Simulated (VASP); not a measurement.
**LuH2: single point with LDA**

LuH2:

```
Lu H
1.0
     3.27672    0.00000    0.00000
    -1.63836    2.83773    0.00000
     0.00000    0.00000    2.90077
Lu H
1 2
Cartesian
  0.0000 0.0000 0.0000
  0.0000 1.8918 1.4504
  1.6384 0.9459 1.4504
```

```
Program             : VASP 6.6.1
Task                : single point
Functional          : LDA
Potentials or basis : VASP PAW PBE potentials, release 64 (Lu, H)
Cutoff              : 520 eV
k mesh              : 8 × 8 × 7
Occupations         : gaussian, width 0.1 eV
Spin                : no spin polarisation
```

- Pressure: 0.5 GPa
- Band gap on the k mesh: zero (an odd number of electrons rules out a gap without spin polarisation)

Stress tensor (GPa, compression positive):
```
0.39 0.00 0.00
0.00 0.39 0.00
0.00 0.00 0.80
```

Levels at points of the mesh, in eV from the Fermi level:
```csv
k point,band 12,band 13,band 14,band 15,band 16,band 17
"(0.00, 0.00, 0.00)",-4.99,-0.99,1.23,1.23,1.55,7.14
"(0.50, 0.00, 0.00)",-4.97,-4.89,-0.91,3.65,6.43,6.68
```

Wall time 14 s on 1 thread of Intel(R) Xeon(R) Platinum 8259CL CPU @ 2.50GHz (Skylake/Cascade Lake), on a shared host, peak memory 0.15 GiB.

Caveat: the PAW data sets were made with another functional, which shifts forces and pressure a little; spin-orbit coupling is left out, which moves the levels of the heavy elements; an odd number of electrons without spin polarisation forces a metal; a magnetic or distorted state may lie lower.
